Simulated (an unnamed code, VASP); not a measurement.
# Cu3Sn2: VASP beside the unnamed code

```
Cu Sn
1.0
     3.57372    2.06329    2.84710
    -3.57372    2.06329    2.84710
     0.00000   -4.12658    2.84710
Cu Sn
3 2
Cartesian
  -1.7869 1.0316 1.4235
  0.0000 -2.0633 1.4235
  1.7869 1.0316 1.4235
  0.0000 0.0000 6.9932
  0.0000 0.0000 1.5481
```

Change from the starting cell: species swapped into the Br2Cl3 type (R-3m, No. 166).

Alike in both runs: task relaxation of cell and atoms; functional PBE; k mesh 3 × 3 × 3; occupations gaussian, width 0.1 eV; no spin polarisation.

|  | VASP | unnamed code |
| --- | --- | --- |
| version | VASP 6.6.1 | unnamed code |
| potentials or method | VASP PAW PBE potentials, release 64 (Cu, Sn_d) | scalar-relativistic, plane waves, PAW |
| plane-wave cutoff (eV) | 600 | 420 |
| valence electrons in the cell | 61 | 85 |

The unnamed code gave:

- gap on the k mesh at the Fermi level, each at its own relaxed structure (eV): none
- relaxed volume (Å³/atom): 24.07
- relaxed length of the cell vector where the two differ most in proportion (Å): 5.325

**Question.** Which values does VASP return?

**Answer.** gap on the k mesh at the Fermi level, each at its own relaxed structure (eV): none; relaxed volume (Å³/atom): 24.09; relaxed length of the cell vector where the two differ most in proportion (Å): 5.323.

A gap of «none» marks a metal or a gap that the smearing closes. VASP's potentials hold 61 valence electrons a cell and the unnamed code's 85, so a difference there can come from the potentials and not from the codes.

The k mesh is coarse, so the values compare programs but aren't converged.

Run times:

|  | VASP | unnamed code |
| --- | --- | --- |
| wall time | not given | 60 s |
| run on | 1 core | 1 thread |
| processor | Intel Xeon Platinum 8488C (Sapphire Rapids) | Arm Neoverse V1 |
| launch command | `mpirun -np 1 vasp_std > vasp.out` | `dft run input.yaml --threads 1 --pin off --max-ram 2560MiB --backend cpu --events-out ev --progress --plain --runs-dir out` |

Each run was timed once on a host shared with other jobs, which can slow it. The unnamed code's time covers its whole relaxation, of 16 steps. The unnamed code was a development build. These times show the scale of the cost.
